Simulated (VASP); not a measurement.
Co3Sn2: single point with PBE

Co3Sn2:

```
Co Sn
1.0
     5.79179    0.00000    0.00000
     0.00000    2.80838    2.70087
     0.00000   -2.80838    2.70087
Co Sn
3 2
Direct
  0.31908 0.84590 0.84590
  0.68092 0.84590 0.84590
  0.00000 0.59152 0.59152
  0.50000 0.11214 0.59693
  0.50000 0.59693 0.11214
```

The cell was generated, and may not be a known phase.

| Quantity | Value |
| --- | --- |
| Program | VASP 6.6.1 |
| Task | single point |
| Functional | PBE |
| Potentials or basis | VASP PAW PBE potentials, release 64 (Co, Sn_d) |
| Cutoff | 600 eV |
| k mesh | 4 × 4 × 4 |
| Occupations | gaussian, width 0.1 eV |
| Spin | collinear spin, ferrimagnetic start |
| Starting moments | [-3.0, 3.0, -3.0, 0.0, 0.0] μB |

The pressure is 108.5 GPa and the largest force is 36.180 eV/Å. The net moment is -2.91 μB per cell. The site moments are Co -0.46, -1.99 (each value once); Sn +0.01 μB and the valence electrons inside the program's atomic spheres are Co 9.73, 7.81 (each value once); Sn 13.43.

Forces in eV/Å, atoms in the order of the input:
```
Co  -29.195   0.000  -0.759
Co   29.196   0.000  -0.759
Co    0.000   0.000  -0.627
Sn    0.000  36.164   1.073
Sn    0.000 -36.164   1.073
```

Stress tensor (GPa, compression positive):
```
102.46   0.00   0.00
  0.00 200.44   0.00
  0.00   0.00  22.69
```

Levels at points of the mesh, in eV from the Fermi level:
Spin up:
| k point | band 24 | band 25 | band 26 | band 27 | band 28 | band 29 |
| --- | --- | --- | --- | --- | --- | --- |
| (0.00, 0.00, 0.00) | -0.40 | -0.38 | 0.17 | 0.31 | 0.73 | 0.77 |
| (0.50, 0.00, 0.00) | -0.15 | -0.12 | 0.14 | 0.41 | 0.64 | 0.66 |
| (0.00, 0.50, 0.00) | -0.64 | -0.51 | -0.01 | 0.27 | 0.40 | 0.51 |
| (0.50, 0.50, 0.00) | -0.74 | -0.45 | -0.28 | -0.16 | 0.57 | 0.60 |
| (0.00, 0.50, 0.50) | -0.75 | -0.71 | -0.65 | 0.12 | 0.48 | 0.54 |
| (0.50, 0.50, 0.50) | -0.77 | -0.69 | -0.67 | -0.20 | 0.32 | 0.57 |
Spin down:
```csv
k point,band 27,band 28,band 29,band 30,band 31,band 32
"(0.00, 0.00, 0.00)",-0.67,0.28,0.36,0.47,1.54,2.81
"(0.50, 0.00, 0.00)",-0.69,0.27,0.47,1.54,2.21,3.32
"(0.00, 0.50, 0.00)",-1.06,-0.47,-0.47,0.87,1.46,2.29
"(0.50, 0.50, 0.00)",-1.20,-0.90,-0.70,1.88,3.53,3.72
"(0.00, 0.50, 0.50)",-1.17,-0.93,-0.67,0.19,1.56,2.42
"(0.50, 0.50, 0.50)",-1.25,-0.97,-0.82,-0.80,0.04,1.13
```

Wall time 4.9 min on 1 thread of Oxide Virtual Turin-like Processor, with other jobs on the host, peak memory 0.31 GiB.

Caveat: the k points lie up to 0.40 Å⁻¹ apart; atoms lie so close that the PAW spheres overlap strongly, which falsifies energies and pressures; spin-orbit coupling is left out, which moves the levels of the heavy elements; forces of over 1 eV/Å act on the atoms, so gaps and moduli don't describe the material at rest.
